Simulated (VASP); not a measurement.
A run of VASP 6.6.1 is set up as follows.

File INCAR:

```
PREC = Accurate
ENCUT = 520
EDIFF = 1E-6
ISMEAR = 0
SIGMA = 0.1
LREAL = Auto
LASPH = T
NELM = 100
ALGO = Normal
ISIF = 2
LWAVE = F
LCHARG = F
LDIPOL = T
IDIPOL = 3
DIPOL = 0.5 0.5 0.289
GGA = PE
NBANDS = 40
```

File KPOINTS:

```
Automatic mesh
0
Gamma
  5 4 1
```

Contents of POSCAR:

```
Al8H
1.0
    5.7135165837      0.0000000000      0.0000000000
    0.0000000000      8.0801326415      0.0000000000
    0.0000000000      0.0000000000     22.2432786975
Al H
16 2
Direct
    0.2500000000      0.2500000000      0.1798296040
    0.2500000000      0.7500000000      0.1798296040
    0.7500000000      0.2500000000      0.1798296040
    0.7500000000      0.7500000000      0.1798296040
    0.0000000000      0.0000000000      0.2440458181
    0.0000000000      0.5000000000      0.2440458181
    0.5000000000      0.0000000000      0.2440458181
    0.5000000000      0.5000000000      0.2440458181
    0.2500000000      0.2500000000      0.3102598702
    0.2500000000      0.7500000000      0.3102598702
    0.7500000000      0.2500000000      0.3102598702
    0.7500000000      0.7500000000      0.3102598702
    0.0000000000      0.0000000000      0.3705963860
    0.0000000000      0.5000000000      0.3705963860
    0.5000000000      0.0000000000      0.3705963860
    0.5000000000      0.5000000000      0.3705963860
    0.2500000000      0.1355835614      0.3908272164
    0.2500000000      0.3644164386      0.3908272164
```

Potentials or basis: VASP PAW PBE potentials, release 64 (Al, H).

Run with:

```console
$ cat potpaw_PBE.64/Al/POTCAR potpaw_PBE.64/H/POTCAR > POTCAR
$ mpirun -np 1 vasp_std > vasp.out
```

(1) What does it give for the largest force?

(2) Estimate the band gap on the k mesh.

Results:

(1) 0.477 eV/Å.

(2) zero (bands 25 and 26 overlap by 0.54 eV).

Cost: the PBE single point behind this (18 atoms in its input) needed 18 min on one MPI rank of Intel Xeon Platinum 8259CL (Skylake/Cascade Lake). The host was shared with other jobs.
